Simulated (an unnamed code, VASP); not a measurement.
Co: VASP beside the unnamed code

```xyz
1
Lattice="-1.4146 1.3929 1.3922 1.4430 -1.3751 1.4028 1.4113 1.3718 -1.3744" Properties=species:S:1:pos:R:3 pbc="T T T"
Co    0.0000    0.0000    0.0000
```

Alike in both runs: functional LDA; k mesh 8 × 7 × 8; occupations fermi-dirac, width 0.05 eV; collinear spin.

|  | VASP | unnamed code |
| --- | --- | --- |
| version | VASP 6.6.1 | unnamed code |
| potentials or method | VASP PAW LDA potentials, release 64 (Co_sv) | unnamed-code PAW |
| plane-wave cutoff (eV) | 690 | 420 |
| valence electrons in the cell | 17 | 17 |
| task | single point | projected density of states |

The unnamed code gave:

```
gap on the k mesh at the Fermi level (eV)                     : none
pressure (GPa)                                                : -15.8
traceless stress, the component that is largest in VASP (GPa) : -1.68
net moment per atom (μB)                                      : 1.76
size of the moment on the site where the two differ most (μB) : 1.79
```

**Question.** What did VASP give for the same quantities?

**Answer.** gap on the k mesh at the Fermi level (eV): none; pressure (GPa): -17.8; traceless stress, the component that is largest in VASP (GPa): -1.90; net moment per atom (μB): 1.70; size of the moment on the site where the two differ most (μB): 1.72.

LDA's correlation is that of Perdew and Zunger in VASP and of Perdew and Wang (1992) in the unnamed code. Site moments also hang on the region over which each program counts them. A gap of «none» marks a metal or a gap that the smearing closes.

The k mesh is coarse, so the values compare programs but aren't converged.

Run times:

|  | VASP | unnamed code |
| --- | --- | --- |
| wall time | not given | 10 s |
| run on | 1 core | 2 threads |
| processor | AMD EPYC 9R45 (Zen 5) | Arm Neoverse V1 |
| launch command | `mpirun -np 1 vasp_std > vasp.out` | `dft run input.yaml --threads 2 --pin off --max-ram 5632MiB --backend cpu --events-out ev --progress --plain --runs-dir out` |

Each time is that of a single run on a shared host, so it is rough. A run may also have computed things that aren't shown. The unnamed code was a development build. These times show the scale of the cost.
